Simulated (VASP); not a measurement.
GdSe, 2 atoms in the cell. It takes space group Fm-3m (No. 225, cubic). Conventional cell: a = 5.771 Å, b = 5.771 Å, c = 5.771 Å, α = 90.00°, β = 90.00°, γ = 90.00°. Gd (site symmetry m-3m) has 6 Se at 2.89 Å within 3.8 Å. Within 3.8 Å of Se (site symmetry m-3m) lie 6 Gd at 2.89 Å. 

```yaml
Program: VASP 6.6.1
Task: single point
Functional: PBEsol
Potentials_or_basis: VASP PAW PBE potentials, release 64 (Gd, Se)
Cutoff: 600 eV
k_mesh: 6 × 6 × 6
Occupations: gaussian, width 0.05 eV
Spin: collinear spin, ferromagnetic start
Starting_moments: "[7.0, 0.0] μB"
Hubbard_terms: Gd f U = 4.0 eV
Dipole_correction: no
Further_INCAR_settings: ALGO = Normal; EDIFF = 1e-06; NBANDS = 23
```

Potentials or basis: VASP PAW PBE potentials, release 64 (Gd, Se).

Command:

```bash
$ cat potpaw_PBE.64/Gd/POTCAR potpaw_PBE.64/Se/POTCAR > POTCAR
$ mpirun -np 1 vasp_std > vasp.out
```

Hardware: 1 thread of Intel Xeon 8259CL (shared host).

Question: How long does it take, and how much memory?

Answer: Run time: 2.6 min on 1 thread of Intel Xeon 8259CL, on a shared host, peak memory 0.27 GiB. Counts: scf iterations 17, k points 16.
